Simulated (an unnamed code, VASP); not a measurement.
## Two plane-wave programs on SnO2

```
Sn O
1.0
     0.00000    2.57165    2.57165
     2.57165    0.00000    2.57165
     2.57165    2.57165    0.00000
Sn O
1 2
Direct
  0.00000 0.00000 0.00000
  0.26123 0.26123 0.26123
  0.76123 0.76123 0.76123
```

Change from the starting cell: all O atoms moved -0.100 Å, as atom 2 towards its neighbour atom 1 (Sn) at 2.227 Å.

Alike in both runs: task single point; functional PBE; k mesh 16 × 16 × 16; occupations gaussian, width 0.15 eV; no spin polarisation.

|  | VASP | unnamed code |
| --- | --- | --- |
| version | VASP 6.6.1 | unnamed code |
| potentials or method | VASP PAW PBE potentials, release 64 (Sn_d, O) | scalar-relativistic, plane waves, PAW |
| plane-wave cutoff (eV) | 520 | 420 |
| valence electrons in the cell | 26 | 26 |

|  | VASP | unnamed code | unnamed code less VASP |
| --- | --- | --- | --- |
| gap on the k mesh at the Fermi level (eV) | none | none | - |
| pressure (GPa) | 1.4 | 0.9 | -0.51 |
| traceless stress, the component that is largest in VASP (GPa) | 0.66 | 0.65 | -0.014 |
| rms of the force components (eV/Å) | 0.352 | 0.335 | -0.0167 |

Atom by atom the forces differ by 0.017 eV/Å (rms over components). A gap of «none» marks a metal or a gap that the smearing closes. The functional is the same, so the differences come from potentials, cutoffs and numerics.

Time and hardware:

|  | VASP | unnamed code |
| --- | --- | --- |
| wall time | not given | 19 s |
| run on | 1 core | 1 thread |
| processor | Intel Xeon Platinum 8488C (Sapphire Rapids) | Intel Xeon Platinum 8259CL (Skylake/Cascade Lake) |
| launch command | `mpirun -np 1 vasp_std > vasp.out` | `dft run input.yaml --threads 1 --pin off --max-ram 2560MiB --backend cpu --events-out ev --progress --plain --runs-dir out` |

Each run was timed once on a host shared with other jobs, which can slow it. A time includes anything else that the run computed. The unnamed code was a development build. These times show the scale of the cost.
